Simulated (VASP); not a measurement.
The system is MgSi64 (a cell with a defect).

```xyz
65
Lattice="10.8620 0.0000 0.0000 0.0000 10.8620 0.0000 0.0000 0.0000 10.8620" Properties=species:S:1:pos:R:3 pbc="T T T"
Mg    9.5043    9.5043    9.5043
Si    0.0852    0.0852    0.0852
Si   -0.0130    2.7377    2.7377
Si    2.7377   -0.0130    2.7377
Si    2.7377    2.7377   -0.0130
Si    1.4308    1.4308    1.4308
Si    1.3633    4.0732    4.0732
Si    4.0732    1.3633    4.0732
Si    4.0732    4.0732    1.3633
Si    0.0069    0.0069    5.4178
Si    0.0069    2.7287    8.1396
Si    2.7287    0.0069    8.1396
Si    2.7182    2.7182    5.4283
Si    1.3600    1.3600    6.7865
Si    1.3566    4.0732    9.5043
Si    4.0732    1.3566    9.5043
Si    4.0732    4.0732    6.7832
Si    0.0069    5.4178    0.0069
Si    0.0069    8.1396    2.7287
Si    2.7182    5.4283    2.7182
Si    2.7287    8.1396    0.0069
Si    1.3600    6.7865    1.3600
Si    1.3566    9.5043    4.0732
Si    4.0732    6.7832    4.0732
Si    4.0732    9.5043    1.3566
Si   -0.0130    5.4088    5.4088
Si    0.0852    8.0613    8.0613
Si    2.7377    5.4088    8.1595
Si    2.7377    8.1595    5.4088
Si    1.4308    6.7157    6.7157
Si    1.3985    9.5043    9.5043
Si    4.0732    6.7899    9.5043
Si    4.0732    9.5043    6.7899
Si    5.4178    0.0069    0.0069
Si    5.4283    2.7182    2.7182
Si    8.1396    0.0069    2.7287
Si    8.1396    2.7287    0.0069
Si    6.7865    1.3600    1.3600
Si    6.7832    4.0732    4.0732
Si    9.5043    1.3566    4.0732
Si    9.5043    4.0732    1.3566
Si    5.4088   -0.0130    5.4088
Si    5.4088    2.7377    8.1595
Si    8.0613    0.0852    8.0613
Si    8.1595    2.7377    5.4088
Si    6.7157    1.4308    6.7157
Si    6.7899    4.0732    9.5043
Si    9.5043    1.3985    9.5043
Si    9.5043    4.0732    6.7899
Si    5.4088    5.4088   -0.0130
Si    5.4088    8.1595    2.7377
Si    8.1595    5.4088    2.7377
Si    8.0613    8.0613    0.0852
Si    6.7157    6.7157    1.4308
Si    6.7899    9.5043    4.0732
Si    9.5043    6.7899    4.0732
Si    9.5043    9.5043    1.3985
Si    5.4283    5.4283    5.4283
Si    5.4178    8.1396    8.1396
Si    8.1396    5.4178    8.1396
Si    8.1396    8.1396    5.4178
Si    6.7865    6.7865    6.7865
Si    6.7480    9.5043    9.5043
Si    9.5043    6.7480    9.5043
Si    9.5043    9.5043    6.7480
```

Base run:

```yaml
Program: VASP 6.6.1
Functional: r2SCAN
Potentials_or_basis: VASP PAW PBE potentials, release 64 (Mg, Si)
Cutoff: 520 eV
k_mesh: 2 × 2 × 2, shifted
Occupations: gaussian, width 0.01 eV
Spin: no spin polarisation
```

Its results: pressure 1.2 GPa; largest force 0.088 eV/Å.

Q: The run is repeated on the same cell with these changes: functional from r2SCAN to PBE; further incar settings from LREAL = Auto; ALGO = Normal; EDIFF = 1e-08; NBANDS = 167 to LREAL = Auto; ALGO = Normal; EDIFF = 1e-07; NBANDS = 167. What comes out?

A: Pressure 2.6 GPa; largest force 0.007 eV/Å.

Caveats: the PAW data sets were made with another functional, which shifts forces and pressure a little (at least some runs).

Of two timed runs behind this (inputs of 65 atoms), the shorter took 62 s of wall time and the longer 3.1 min, on one NVIDIA H100 GPU, with one MPI rank of Intel Xeon Platinum 8481C (Sapphire Rapids). Of these: PBE single point, 62 s. Launch command: `mpirun -np 1 vasp_std > vasp.out`. The hosts and some GPUs were shared with other jobs.
